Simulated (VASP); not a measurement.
# Pb (Fm-3m) in VASP: further runs, part 2 of 2

VASP 6.6.1. The steps go on from the part before.

## (3) Single point, LDA

This run uses another cell than the first one, of 23.50 Å³/atom.

The input, INCAR:

```
SYSTEM = Pb
PREC = Accurate
ENCUT = 500
EDIFF = 1E-6
ISMEAR = 0
SIGMA = 0.1
LREAL = .False.
LASPH = .True.
NELM = 120
ALGO = Normal
ISIF = 2
LWAVE = .False.
LCHARG = .False.
GGA = CA
NBANDS = 13
GGA_COMPAT = .False.
```

The input, KPOINTS:

```
regular mesh
0
Gamma
  16 16 16
  0 0 0
```

The input, POSCAR:

```
Pb
1.0
    0.0000000000      2.2735620001      2.2735620001
    2.2735620001      0.0000000000      2.2735620001
    2.2735620001      2.2735620001      0.0000000000
Pb
1
Direct
    0.0000000000      0.0000000000      0.0000000000
```

Potentials or basis: VASP PAW LDA potentials, release 64 (Pb_d).

On the command line:

```console
> cat potpaw_LDA.64/Pb_d/POTCAR > POTCAR
> mpirun -np 1 vasp_std > vasp.out
```

OUTCAR:

```text
SYSTEM = Pb
   PREC = Accurate
   ENCUT = 500
   EDIFF = 1E-6
   ISMEAR = 0
   LREAL = .False.
   LASPH = .True.
   NELM = 120
   ISIF = 2
   GGA = CA

 ion  position               nearest neighbor table
   1  0.000  0.000  0.000-

  LATTYP: Found a face centered cubic cell.
 ALAT       =     4.5471240002

  Lattice vectors:

 A1 = (   0.0000000000,   2.2735620001,   2.2735620001)
 A2 = (   2.2735620001,   0.0000000000,   2.2735620001)
 A3 = (   2.2735620001,   2.2735620001,   0.0000000000)

[... 561 lines left out ...]
     13      25.4899      0.00000

 [... further k-points ...]

------------------------ aborting loop because EDIFF is reached ----------------------------------------

  FORCE on cell =-STRESS in cart. coord.  units (eV):
  Direction    XX          YY          ZZ          XY          YZ          ZX
  --------------------------------------------------------------------------------------
  -------------------------------------------------------------------------------------
  Total        2.7855132      2.7855132      2.7855132      0.0000000     -0.0000000      0.0000000
  in kB      189.8739541    189.8739541    189.8739541      0.0000000     -0.0000000      0.0000000
  external PRESSURE =     189.8739541 kB  Pullay stress =       0.0000000 kB

 VOLUME and BASIS-vectors are now :
 -----------------------------------------------------------------------------
  energy-cutoff  :      500.00
  volume of cell :       23.50
      direct lattice vectors                 reciprocal lattice vectors
     0.000000000  2.273562000  2.273562000    -0.219919228  0.219919228  0.219919228
     2.273562000  0.000000000  2.273562000     0.219919228 -0.219919228  0.219919228
     2.273562000  2.273562000  0.000000000     0.219919228  0.219919228 -0.219919228

 POSITION                                       TOTAL-FORCE (eV/Angst)
 -----------------------------------------------------------------------------------
      0.00000      0.00000      0.00000         0.000000      0.000000      0.000000
 -----------------------------------------------------------------------------------
    total drift:                                0.000000      0.000000      0.000000

  FREE ENERGIE OF THE ION-ELECTRON SYSTEM (eV)
  ---------------------------------------------------
  free  energy   TOTEN  =        -3.9843086865 eV

  energy  without entropy=       -3.9810341244  energy(sigma->0) =       -3.98267141
```

OSZICAR:

```text
N       E                     dE             d eps       ncg     rms          rms(c)
DAV:   1     0.105272459483E+03    0.10527E+03   -0.70597E+03  3857   0.133E+03
DAV:   2     0.683420115819E+00   -0.10459E+03   -0.10100E+03  4090   0.319E+02
DAV:   3    -0.391521697118E+01   -0.45986E+01   -0.45818E+01  4601   0.723E+01
DAV:   4    -0.401098913226E+01   -0.95772E-01   -0.95730E-01  4658   0.105E+01
DAV:   5    -0.401494723423E+01   -0.39581E-02   -0.39580E-02  5240   0.203E+00    0.912E-01
DAV:   6    -0.399248613599E+01    0.22461E-01   -0.20694E-02  4833   0.293E+00    0.430E-01
DAV:   7    -0.398495905176E+01    0.75271E-02   -0.90912E-03  5388   0.176E+00    0.881E-02
DAV:   8    -0.398431092675E+01    0.64813E-03   -0.56084E-04  5798   0.408E-01    0.783E-03
DAV:   9    -0.398430868514E+01    0.22416E-05   -0.86341E-06  4958   0.555E-02    0.482E-03
DAV:  10    -0.398430868652E+01   -0.13822E-08   -0.21618E-07  3265   0.548E-03
   1 F= -.39843087E+01 E0= -.39826714E+01  d E =-.327456E-02
```

stdout:

```text
POSCAR found type information on POSCAR Pb
 POSCAR found :  1 types and       1 ions
 scaLAPACK will be used
 LDA part: xc-table for (Slater(with rela. corr.)+CA(PZ))
 , standard interpolation
 POSCAR, INCAR and KPOINTS ok, starting setup
 FFT: planning ... GRIDC
 FFT: planning ... GRID_SOFT
 FFT: planning ... GRID
 WAVECAR not read
 entering main loop
```

It used 17 s of CPU time on 1 thread of Intel Xeon 8481C, with other jobs on the host.

Results:

| Property | Result |
| --- | --- |
| Free energy | -3.9843 eV |
| Pressure | 19.0 GPa |
| Band gap on the k mesh | zero (bands 7 and 8 overlap by 11.64 eV) |

Caveat: the cell stands under pressure; spin-orbit coupling is left out, which moves the levels of the heavy elements.

## (4) Relaxation of cell and atoms, LDA, target pressure 12.5 GPa, at which the enthalpy is minimised

This run uses another cell than the first one, of 30.32 Å³/atom.

The input, INCAR:

```
PREC     = Accurate       # precision mode
ENCUT    = 500            # plane-wave cutoff, eV
EDIFF    = 1E-7           # SCF threshold, eV
ISMEAR   = 0              # smearing method
SIGMA    = 0.1            # smearing width, eV
LREAL    = False          # projectors in reciprocal space
LASPH    = True           # aspherical terms in the spheres
NELM     = 120            # most SCF steps
ALGO     = Normal         # electronic algorithm
ISIF     = 3              # what is computed and relaxed
LWAVE    = False          # write WAVECAR
LCHARG   = False          # write CHGCAR
IBRION   = 2              # ionic algorithm
NSW      = 100            # ionic steps
EDIFFG   = -0.002         # ionic threshold
PSTRESS  = 125.0        
GGA_COMPAT= False        
NELMIN   = 4
```

The input, KPOINTS:

```
regular mesh
0
Gamma
  14 14 14
```

The input, POSCAR:

```
Pb
1.0
    0.0000000000      2.4750200000      2.4750200000
    2.4750200000      0.0000000000      2.4750200000
    2.4750200000      2.4750200000      0.0000000000
Pb
1
Direct
    0.0000000000      0.0000000000      0.0000000000
```

On the command line:

```console
> cat potpaw_LDA.64/Pb_d/POTCAR > POTCAR
> mpirun -np 1 vasp_std > vasp.out
```

It took 3.3 min on 1 thread of Intel Xeon 8481C, shared host; peak memory 0.17 GiB.

It converged, with:

```yaml
Free_energy: -4.1144 eV
Relaxed_volume: 24.83 Å³/atom
Relaxed_cell: a = 3.274 Å, b = 3.274 Å, c = 3.274 Å, α = 60.00°, β = 60.00°, γ = 60.00°
Space_group_after_relaxing_to_0.1_Å: Fm-3m (No. 225)
Energy_change_on_relaxing_the_run_minimises_the_enthalpy: +136.6 meV/atom
Ionic_steps: 7
Pressure_after_relaxing: 12.5 GPa
Band_gap_on_the_k_mesh: zero (bands 7 and 8 overlap by 10.95 eV)
```

Step by step:
| step | energy change (eV) | largest force (eV/Å) | pressure (GPa) | volume (Å³) |
| --- | --- | --- | --- | --- |
| 1 | 0.0000 | 0.0000 | -1.92 | 30.32 |
| 2 | 1.0193 | 0.0000 | 51.46 | 19.85 |
| 3 | 0.1189 | 0.0000 | 11.49 | 25.06 |
| 4 | 0.1320 | 0.0000 | 12.25 | 24.89 |
| 5 | 0.1399 | 0.0000 | 12.68 | 24.78 |
| 6 | 0.1327 | 0.0000 | 12.28 | 24.88 |
| 7 | 0.1366 | 0.0000 | 12.50 | 24.83 |

Final structure:
```
Pb
1.0
     0.00000    2.31539    2.31539
     2.31539    0.00000    2.31539
     2.31539    2.31539    0.00000
Pb
1
Direct
  0.00000 0.00000 0.00000
```

Levels at points of the mesh, in eV from the Fermi level:
```csv
k point,band 5,band 6,band 7,band 8,band 9,band 10
"(0.00, 0.00, 0.00)",-17.12,-13.44,8.86,8.86,8.86,9.71
"(0.50, 0.00, 0.00)",-16.89,-8.48,-5.43,6.55,6.55,9.20
"(0.50, 0.50, 0.00)",-16.83,-6.56,-4.29,2.08,2.08,6.04
```

Caveat: the cell is relaxed towards a set pressure, so the run minimises the enthalpy, not the energy; the volume moved by over 15 % at a fixed basis, so the end points are rough; spin-orbit coupling is left out, which moves the levels of the heavy elements.

## (5) Overview

| task | cell | k mesh | gap on the mesh (eV) | pressure (GPa) |
| --- | --- | --- | --- | --- |
| single point | a = 3.169 Å, angles 60.0°, 1 atom | 16 × 16 × 16 | none | 25.3 |
| single point | a = 3.215 Å, angles 60.0°, 1 atom | 16 × 16 × 16 | none | 19.0 |
| relaxation of cell and atoms | relaxed to 12.5 GPa from a = 3.500 Å, angles 60.0°, 1 atom | 14 × 14 × 14 | none | 12.5 |

Alike in all rows: level LDA; potentials or basis VASP PAW LDA potentials, release 64 (Pb_d); no spin polarisation; cutoff (eV) 500; smearing gaussian 0.1 eV.

Caveats: spin-orbit coupling is left out, which moves the levels of the heavy elements; the cell stands under pressure (at least some runs); the cell is relaxed towards a set pressure, so the run minimises the enthalpy, not the energy (at least some runs); the volume moved by over 15 % at a fixed basis, so the end points are rough (at least some runs).

Absolute energies hang on the potentials; compare differences alone.
